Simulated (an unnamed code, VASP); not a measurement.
**Two plane-wave programs on CdSe**

POSCAR

```
CdSe
1.0
    0.1343670592      3.0960028022      3.0960028022
    3.0960028022      0.1343670592      3.0960028022
    3.0960028022      3.0960028022      0.1343670592
Cd Se
1 1
Direct
    0.0047784739      0.0047784739      0.0047784739
    0.2452215261      0.2452215261      0.2452215261
```

Contents of INCAR.step1:

```
ALGO = Normal
EDIFF = 1E-5
ENCUT = 520
GGA = PE
ISIF = 2
ISMEAR = 0
KPAR = 2
LASPH = True
LCHARG = False
LREAL = False
LWAVE = True
NBANDS = 16
NELM = 60
PREC = Accurate
SIGMA = 0.01
```

INCAR.step2

```
ALGO = Normal
EDIFF = 1E-6
ENCUT = 520
GGA = PE
HFSCREEN = 0.2079
ISIF = 2
ISMEAR = 0
ISTART = 1
KPAR = 2
LASPH = True
LCHARG = False
LHFCALC = True
LREAL = False
LWAVE = False
NBANDS = 16
NELM = 60
PREC = Accurate
PRECFOCK = Normal
SIGMA = 0.01
```

File KPOINTS:

```
k-points
0
Gamma
  6 6 6
```

Input for the unnamed code:

```yaml
crystal:
  lattice:
    - [0.1343670592, 3.0960028022, 3.0960028022]
    - [3.0960028022, 0.1343670592, 3.0960028022]
    - [3.0960028022, 3.0960028022, 0.1343670592]
  atoms:
    - { symbol: Cd, position: [0.0047784739, 0.0047784739, 0.0047784739] }
    - { symbol: Se, position: [0.2452215261, 0.2452215261, 0.2452215261] }
kpoints:
  mp_grid: { grid: [6, 6, 6] }
  band_path:
    path:
      - [0.0, 0.0, 0.0]
      - [-0.5, -0.5, 0.0]
      - [-0.375, -0.375, 0.25]
      - [-0.375, 0.0, 0.375]
      - [0.0, 0.0, 0.5]
      - [-0.5, -0.25, 0.25]
    npoints: 1
hamiltonian:
  xc: hse06
scf:
  occupations: { method: fixed }
  n_extra_bands: 4
output:
  forces: true
  stress: true
  eigenvalues: true
```

Change from the starting cell: epitaxial_111 strain -3.5%.

Alike in both runs: task single point; functional HSE06; k mesh 6 × 6 × 6; no spin polarisation.

|  | VASP | unnamed code |
| --- | --- | --- |
| version | VASP 6.6.1 | unnamed code |
| potentials or method | VASP PAW PBE potentials, release 64 (Cd, Se) | plane waves, PAW |
| plane-wave cutoff (eV) | 520 | 420 |
| occupations | gaussian, width 0.01 eV | fixed |
| valence electrons in the cell | 18 | 36 |

The unnamed code gave:

```
gap on the k mesh at the Fermi level (eV)                     : 1.40
pressure (GPa)                                                : 2.3
traceless stress, the component that is largest in VASP (GPa) : -1.03
rms of the force components (eV/Å)                            : 0.014
```

Task: Estimate VASP's values.

Result: gap on the k mesh at the Fermi level (eV): 1.40; pressure (GPa): 2.5; traceless stress, the component that is largest in VASP (GPa): -1.04; rms of the force components (eV/Å): 0.012.

Atom by atom the forces differ by 0.002 eV/Å (rms over components). VASP's potentials hold 18 valence electrons a cell and the unnamed code's 36, so a difference there can come from the potentials and not from the codes. The unnamed code's warnings: stress exchange threshold loose, stress scf threshold loose.
